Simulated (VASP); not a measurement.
A run of VASP 6.6.1 is set up as follows.

File INCAR:

```
SYSTEM = SiB2Mo5
PREC = Accurate
ENCUT = 520
EDIFF = 1E-6
ISMEAR = -1
SIGMA = 0.1
LREAL = Auto
LASPH = .True.
NELM = 100
ALGO = Normal
ISIF = 2
LWAVE = .False.
LCHARG = .True.
GGA = CA
LELF = .True.
LVHAR = .True.
NBANDS = 94
```

KPOINTS

```
regular mesh
0
Gamma
  3 3 3
  0 0 0
```

File POSCAR:

```
SiB2Mo5
1.0
   -0.2220900000      6.3351780000     -0.0080980000
    6.1605210000     -0.2220900000      0.0567920000
    2.9170120000      3.0639880000     -5.3790140000
Mo B Si
10 4 2
Direct
    0.8001272038      0.3080673861      0.7201840956
    0.3131214056      0.4563643939      0.7342656460
    0.4686444766      0.9693769375      0.7210869449
    0.9783586991      0.8069877020      0.7116971060
    0.6955497149      0.5208230152      0.2519922832
    0.1845185126      0.7154602062      0.2740708957
    0.0497833233      0.2079131904      0.2679786036
    0.5277708992      0.0491291952      0.2698625169
    1.0009147307      0.0054429382      1.0146896267
    0.4800875014      0.4799211214      0.0077251949
    0.9293794863      0.3782918827     -0.0094398643
    0.3759526525      0.1328623547      0.9942945035
    0.1165989784      0.6342683533      0.0174342639
    0.6236417091      0.8779012420     -0.0086864402
    0.2436364758      0.2802369846      0.4834938616
    0.7615016829      0.7539156733      0.4943790327
```

Potentials or basis: VASP PAW LDA potentials, release 64 (Mo_sv, B, Si).

Run with:

```console
$ cat potpaw_LDA.64/Mo_sv/POTCAR potpaw_LDA.64/B/POTCAR potpaw_LDA.64/Si/POTCAR > POTCAR
$ mpirun -np 1 vasp_std > vasp.out
```

Q: Predict the pressure.

A: -12.5 GPa.

Q: Predict the largest force.

A: 3.386 eV/Å.

Q: What does it give for the band gap on the k mesh?

A: Zero (band 80 reaches 11.88 eV, above the bottom of band 81 at 11.26 eV).

Forces in eV/Å, atoms in the order of the input:
```
Mo  -0.176  0.440 -0.053
Mo   0.592 -0.277  2.436
Mo   0.408  0.019  0.307
Mo   0.199  0.729 -0.649
Mo   0.805  0.966 -1.321
Mo  -0.171  1.069 -0.120
Mo  -0.109 -1.703 -1.643
Mo  -1.374  0.888 -0.053
Mo  -1.347 -1.340  1.069
Mo   2.756  1.522  1.247
B    0.793 -1.900 -0.200
B   -0.754  0.142 -0.171
B   -1.002 -0.640  1.220
B   -0.159  0.364 -0.239
Si  -0.467  0.881 -1.542
Si   0.007 -1.158 -0.290
```

Caveat: the k points lie up to 0.39 Å⁻¹ apart; forces of over 1 eV/Å act on the atoms, so gaps and moduli don't describe the material at rest.

Run time: the LDA single point behind this (16 atoms in its input) took 9.7 min of wall time on one MPI rank of Intel Xeon Platinum 8559C (Emerald Rapids). The host was shared, so the time is rough.
